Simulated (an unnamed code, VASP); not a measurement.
**BaO in VASP and in the unnamed code**

File INCAR:

```
PREC     = Accurate       # precision mode
ENCUT    = 600            # plane-wave cutoff, eV
EDIFF    = 1E-7           # SCF threshold, eV
ISMEAR   = 0              # smearing method
SIGMA    = 0.02           # smearing width, eV
LREAL    = False          # projectors in reciprocal space
LASPH    = True           # aspherical terms in the spheres
NELM     = 120            # most SCF steps
ALGO     = Normal         # electronic algorithm
ISIF     = 3              # what is computed and relaxed
LWAVE    = False          # write WAVECAR
LCHARG   = False          # write CHGCAR
GGA      = CA             # functional
IBRION   = 2              # ionic algorithm
NSW      = 100            # ionic steps
EDIFFG   = -0.002         # ionic threshold
GGA_COMPAT= False        
NELMIN   = 4
```

File KPOINTS:

```
Automatic mesh
0
Gamma
  8 8 8
```

File POSCAR:

```
BaO
1.0
    0.0000000000      2.7695000000      2.7695000000
    2.7695000000      0.0000000000      2.7695000000
    2.7695000000      2.7695000000      0.0000000000
Ba O
1 1
Direct
    0.0000000000      0.0000000000      0.0000000000
    0.5000000000      0.5000000000      0.5000000000
```

Input for the unnamed code:

```yaml
crystal:
  lattice:
    - [0.0, 2.7695, 2.7695]
    - [2.7695, 0.0, 2.7695]
    - [2.7695, 2.7695, 0.0]
  atoms:
    - { symbol: Ba, position: [0.0, 0.0, 0.0] }
    - { symbol: O, position: [0.5, 0.5, 0.5] }
basis:
  ecutwfc: 420
kpoints:
  mp_grid: { grid: [8, 8, 8] }
hamiltonian:
  xc: lda
  pseudopotentials: { kind: paw, paw: { folder: soft_1 } }
scf:
  occupations: { method: gaussian, width: 0.02 }
output:
  forces: true
  stress: true
  eigenvalues: true
relax:
  adjacent_minimum: "off"
  f_tol: 0.002
  max_steps: 80
  cell: { stress_tol: 0.02 }
```

Alike in both runs: task relaxation of cell and atoms; functional LDA; k mesh 8 × 8 × 8; occupations gaussian, width 0.02 eV; no spin polarisation.

```csv
,VASP,unnamed code
version,VASP 6.6.1,unnamed code
potentials or method,"VASP PAW LDA potentials, release 64 (Ba_sv, O), cutoff 600 eV","scalar-relativistic, plane waves, PAW"
valence electrons in the cell,16,16
```

The unnamed code gave:

| Property | Result |
| --- | --- |
| gap on the k mesh at the Fermi level, each at its own relaxed structure (eV) | 1.69 |
| relaxed volume (Å³/atom) | 20.06 |
| relaxed cell length with the largest relative difference (Å) | 3.843 |

Task: What did VASP give for the same quantities?

Result: gap on the k mesh at the Fermi level, each at its own relaxed structure (eV): 1.70; relaxed volume (Å³/atom): 20.55; relaxed cell length with the largest relative difference (Å): 3.874.

LDA's correlation is that of Perdew and Zunger in VASP and of Perdew and Wang (1992) in the unnamed code.

Spin-orbit coupling is off throughout.

Cost of the runs:

- unnamed code: 3.4 s of wall time on 4 threads of an Intel Xeon Platinum 8259CL (Skylake/Cascade Lake), started by `dft run input.yaml --threads 4 --pin off --max-ram 10240MiB --backend cpu --events-out ev --progress --plain --runs-dir out`.

Each time is that of a single run on a shared host, so it is rough. The unnamed code's time covers its whole relaxation, of 8 steps. The unnamed code was a development build. These times show the scale of the cost.
